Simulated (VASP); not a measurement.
# Zn in VASP: single point with PBE

Aim: the single point of Zn with PBE.

All numbers are computed with VASP 6.6.1; they aren't measurements. Logs are shortened: lines on timing, memory, paths and dates and some standing lists are left out, and cuts for length are marked.

### Step 1. The cell of the first run

The cell holds a sublattice, 1 atom: a = 4.276 Å, b = 4.276 Å, c = 4.276 Å, α = 90.00°, β = 90.00°, γ = 90.00°.

### Step 2. Single point, PBE

INCAR reads:

```
  PREC = Accurate
  ENCUT = 400
  EDIFF = 1E-6
  ISMEAR = 0
  SIGMA = 0.1
  LREAL = F
  LASPH = T
  NELM = 120
  ALGO = Normal
  ISIF = 2
  LWAVE = F
  LCHARG = F
  GGA = PE
  NBANDS = 12
  GGA_COMPAT = F
```

KPOINTS reads:

```
regular mesh
0
Gamma
  8 8 8
```

POSCAR reads:

```
Zn
1.0
    4.2755173300      0.0000000000      0.0000000000
    0.0000000000      4.2755173300      0.0000000000
    0.0000000000      0.0000000000      4.2755173300
Zn
1
Direct
    0.0000000000      0.0000000000      0.0000000000
```

Potentials or basis: VASP PAW PBE potentials, release 64 (Zn).

Run with:

```console
> cat potpaw_PBE.64/Zn/POTCAR > POTCAR
> mpirun -np 1 vasp_std > vasp.out
```

OUTCAR:

```text
PREC = Accurate
   ENCUT = 400
   EDIFF = 1E-6
   ISMEAR = 0
   LREAL = F
   LASPH = T
   NELM = 120
   ISIF = 2
   GGA = PE

 ion  position               nearest neighbor table
   1  0.000  0.000  0.000-

  LATTYP: Found a simple cubic cell.
 ALAT       =     4.2755173300

  Lattice vectors:

 A1 = (   4.2755173300,   0.0000000000,   0.0000000000)
 A2 = (   0.0000000000,   4.2755173300,   0.0000000000)
 A3 = (   0.0000000000,   0.0000000000,   4.2755173300)

Analysis of symmetry for initial positions (statically):
=====================================================================
 Subroutine PRICEL returns:
 Original cell was already a primitive cell.

 Routine SETGRP: Setting up the symmetry group for a
 simple cubic supercell.

 Subroutine GETGRP returns: Found 48 space group operations
 (whereof 48 operations were pure point group operations)
 out of a pool of 48 trial point group operations.

The static configuration has the point symmetry O_h .

Analysis of symmetry for dynamics (positions and initial velocities):
=====================================================================
 Subroutine PRICEL returns:
 Original cell was already a primitive cell.

 Routine SETGRP: Setting up the symmetry group for a
 simple cubic supercell.

 Subroutine GETGRP returns: Found 48 space group operations
 (whereof 48 operations were pure point group operations)
 out of a pool of 48 trial point group operations.

The dynamic configuration has the point symmetry O_h .

 Subroutine INISYM returns: Found 48 space group operations
 (whereof 48 operations are pure point group operations),
 and found     1 'primitive' translations

----------------------------------------------------------------------------------------

                                     Primitive cell

  volume of cell :      78.1567

  direct lattice vectors                    reciprocal lattice vectors
     4.275517330  0.000000000  0.000000000     0.233889825  0.000000000  0.000000000
     0.000000000  4.275517330  0.000000000     0.000000000  0.233889825  0.000000000
     0.000000000  0.000000000  4.275517330     0.000000000  0.000000000  0.233889825

  length of vectors
     4.275517330  4.275517330  4.275517330     0.233889825  0.233889825  0.233889825

  position of ions in fractional coordinates (direct lattice)
     0.000000000  0.000000000  0.000000000

  ion indices of the primitive-cell ions
   primitive index   ion index
                 1           1

----------------------------------------------------------------------------------------

 KPOINTS: regular mesh

Automatic generation of k-mesh.
 Grid dimensions read from file:
 generate k-points for:    8    8    8

 Generating k-lattice:

  Cartesian coordinates                     Fractional coordinates (reciprocal lattice)
     0.029236228  0.000000000  0.000000000     0.125000000  0.000000000  0.000000000
     0.000000000  0.029236228  0.000000000     0.000000000  0.125000000  0.000000000
     0.000000000  0.000000000  0.029236228     0.000000000  0.000000000  0.125000000

  Length of vectors
     0.029236228  0.029236228  0.029236228

  Shift w.r.t. Gamma in fractional coordinates (k-lattice)
     0.000000000  0.000000000  0.000000000

 Subroutine IBZKPT returns following result:
 ===========================================

 Found     35 irreducible k-points:

 Following reciprocal coordinates:
            Coordinates               Weight
  0.000000  0.000000  0.000000      1.000000
  0.125000  0.000000  0.000000      6.000000
  0.250000  0.000000  0.000000      6.000000
  0.375000  0.000000  0.000000      6.000000
  0.500000  0.000000  0.000000      3.000000
  0.125000  0.125000  0.000000     12.000000
[... 16 lines left out ...]
  0.375000  0.375000  0.125000     24.000000
  0.500000  0.375000  0.125000     24.000000
 [... further k-points ...]
   k-points           NKPTS =     35   k-points in BZ     NKDIM =     35   number of bands    NBANDS=     12
   number of dos      NEDOS =    301   number of ions     NIONS =      1
   total plane-waves  NPLWV =  21952
   dimension x,y,z NGX =    28 NGY =   28 NGZ =   28
   dimension x,y,z NGXF=    56 NGYF=   56 NGZF=   56
   ions per type =               1
   NGX,Y,Z   is equivalent  to a cutoff of  10.89, 10.89, 10.89 a.u.
   NGXF,Y,Z  is equivalent  to a cutoff of  21.77, 21.77, 21.77 a.u.
 SYSTEM =  unknown system
   PREC   = accura    normal or accurate (medium, high low for compatibility)
   ISTART =      0    job   : 0-new  1-cont  2-samecut
   ICHARG =      2    charge: 1-file 2-atom 10-const
   ISPIN  =      1    spin polarized calculation?
   LNONCOLLINEAR =      F non collinear calculations
   LSORBIT =      F    spin-orbit coupling
   LASPH  =      T    aspherical Exc in radial PAW
   ENCUT  =  400.0 eV  29.40 Ry    5.42 a.u.   6.97  6.97  6.97*2*pi/ulx,y,z
   NELM   =    120;   NELMIN=  2; NELMDL= -5     # of ELM steps
   EDIFF  = 0.1E-05   stopping-criterion for ELM
   LREAL  =      F    real-space projection
   EDIFFG = 0.1E-04   stopping-criterion for IOM
   NSW    =      0    number of steps for IOM
   IBRION =     -1    ionic relax: 0-MD 1-quasi-New 2-CG
   NFREE  =      0    steps in history (QN), initial steepest desc. (CG)
   ISIF   =      2    stress and relaxation
   ISYM   =      2    0-nonsym 1-usesym 2-fastsym
   POTIM  = 0.5000    time-step for ionic-motion
   TEBEG  =    0.0;   TEEND  =   0.0 temperature during run
   PSTRESS=    0.0 pullay stress
   NELECT =      12.0000    total number of electrons
   NUPDOWN=      -1.0000    fix difference up-down
   EMIN   =  10.00;   EMAX   =-10.00  energy-range for DOS
   EFERMI =   0.00;   METHOD = LEGACY
   ISMEAR =     0;   SIGMA  =   0.10  broadening in eV -4-tet -1-fermi 0-gaus
   EFERMI_NEDOS =   21; number of points for ismear=-14 and -15
   IALGO  =     38    algorithm
   IMIX   =      4    mixing-type and parameters
     AMIX     =   0.40;   BMIX     =  1.00
     AMIX_MAG =   1.60;   BMIX_MAG =  1.00
  volume/ion in A,a.u.               =      78.16       527.43
  Fermi-wavevector in a.u.,A,eV,Ry     =   0.876624  1.656579 10.455659  0.768469
  Thomas-Fermi vector in A             =   1.996460
   LORBIT       =      0    0 simple, 1 ext, 2 COOP (PROOUT), +10 PAW based schemes
   GGA     = PE    functional components
   LHFCALC =     F    Hartree Fock is set to
   AEXX    =    0.0000 exact exchange contribution
   IVDW    =     0    specifies the selected vdW correction
   LEPSILON=     F    determine dielectric tensor
   LRPA    =     F    only Hartree local field effects (RPA)
 non-spin polarized calculation
 Gauss-broadening in eV      SIGMA  =   0.10
  energy-cutoff  :      400.00
  volume of cell :       78.16
 maximum number of plane-waves:      1452
 NGX is ok and might be reduce to    28
   NGX = 13   NGY = 13   NGZ = 13

 number of electron      11.9999990 magnetization

 Free energy of the ion-electron system (eV)
  ---------------------------------------------------
  ext. energy  EPLUGINS =         0.00000000
  ---------------------------------------------------
  free energy    TOTEN  =        -0.08219224 eV

  energy without entropy =       -0.08219224  energy(sigma->0) =       -0.08219224

 E-fermi :  -2.9419     XC(G=0):  -4.7981

 val. band max:       -3.3637040295   @ k =   0.5000   0.5000   0.5000
 cond. band min:      -1.4948831290   @ k =   0.5000   0.0000   0.0000
 fundamental gap:      1.8688209005
 Fermi energy:        -2.9418850456

 k-point     1 :       0.0000    0.0000    0.0000
  band No.  band energies     occupation
      1      -8.7739      2.00000
      2      -8.7739      2.00000
      3      -8.7309      2.00000
      4      -8.7309      2.00000
      5      -8.7309      2.00000
      6      -5.7509      2.00000
      7       2.4443      0.00000
      8       2.4443      0.00000
      9       2.4443      0.00000
     10       3.6386      0.00000
     11       5.2543      0.00000
     12       5.2543      0.00000

 k-point     2 :       0.1250    0.0000    0.0000
  band No.  band energies     occupation
      1      -8.7736      2.00000
      2      -8.7689      2.00000
      3      -8.7328      2.00000
      4      -8.7328      2.00000
      5      -8.7309      2.00000
      6      -5.6584      2.00000
      7       1.3784      0.00000
      8       2.5285      0.00000
      9       2.5285      0.00000
     10       4.0981      0.00000
     11       5.3664      0.00000
     12       6.2021      0.00000

 k-point     3 :       0.2500    0.0000    0.0000
  band No.  band energies     occupation
      1      -8.7728      2.00000
      2      -8.7568      2.00000
      3      -8.7371      2.00000
      4      -8.7371      2.00000
      5      -8.7307      2.00000
      6      -5.4015      2.00000
      7      -0.0146      0.00000
      8       2.7540      0.00000
      9       2.7540      0.00000
     10       4.5563      0.00000
     11       5.6934      0.00000
     12       7.7417      0.00000
[... 286 lines left out ...]
 k-point    23 :       0.3750    0.3750    0.1250
  band No.  band energies     occupation
      1      -8.7549      2.00000
      2      -8.7521      2.00000
      3      -8.7424      2.00000
      4      -8.7423      2.00000
      5      -8.7248      2.00000
      6      -4.3402      2.00000
      7      -0.2553      0.00000
      8      -0.1346      0.00000
      9       2.7244      0.00000
     10       3.4642      0.00000
     11       6.6996      0.00000
     12       7.1810      0.00000

 k-point    24 :       0.5000    0.3750    0.1250
  band No.  band energies     occupation
      1      -8.7571      2.00000
      2      -8.7510      2.00000
      3      -8.7441      2.00000
      4      -8.7421      2.00000
      5      -8.7203      2.00000
      6      -4.1796      2.00000
      7      -0.6023      0.00000
      8       0.0138      0.00000
      9       2.8729      0.00000
     10       3.0176      0.00000
     11       6.6238      0.00000
     12       7.1936      0.00000

 [... further k-points ...]
[... 5 lines left out ...]
  --------------------------------------------------------------------------------------
  -------------------------------------------------------------------------------------
  Total       -0.1812326     -0.1812326     -0.1812326      0.0000000     -0.0000000      0.0000000
  in kB       -3.7151884     -3.7151884     -3.7151884      0.0000000     -0.0000000      0.0000000
  external PRESSURE =      -3.7151884 kB  Pullay stress =       0.0000000 kB

 VOLUME and BASIS-vectors are now :
 -----------------------------------------------------------------------------
  energy-cutoff  :      400.00
  volume of cell :       78.16
      direct lattice vectors                 reciprocal lattice vectors
     4.275517330  0.000000000  0.000000000     0.233889825  0.000000000  0.000000000
     0.000000000  4.275517330  0.000000000     0.000000000  0.233889825  0.000000000
     0.000000000  0.000000000  4.275517330     0.000000000  0.000000000  0.233889825

 POSITION                                       TOTAL-FORCE (eV/Angst)
 -----------------------------------------------------------------------------------
      0.00000      0.00000      0.00000         0.000000      0.000000      0.000000
 -----------------------------------------------------------------------------------
    total drift:                               -0.000000     -0.000000     -0.000000

  FREE ENERGIE OF THE ION-ELECTRON SYSTEM (eV)
  ---------------------------------------------------
  free  energy   TOTEN  =        -0.0821922357 eV

  energy  without entropy=       -0.0821922357  energy(sigma->0) =       -0.08219224
```

Wall time 5 s (1 thread of Intel Xeon 6975P-C (Granite Rapids), shared host); peak memory 0.16 GiB.

Results:

```yaml
Free_energy: -0.0822 eV
Pressure: -0.4 GPa
Band_gap_on_the_k_mesh: 1.87 eV, indirect (least direct gap 3.40 eV)
```
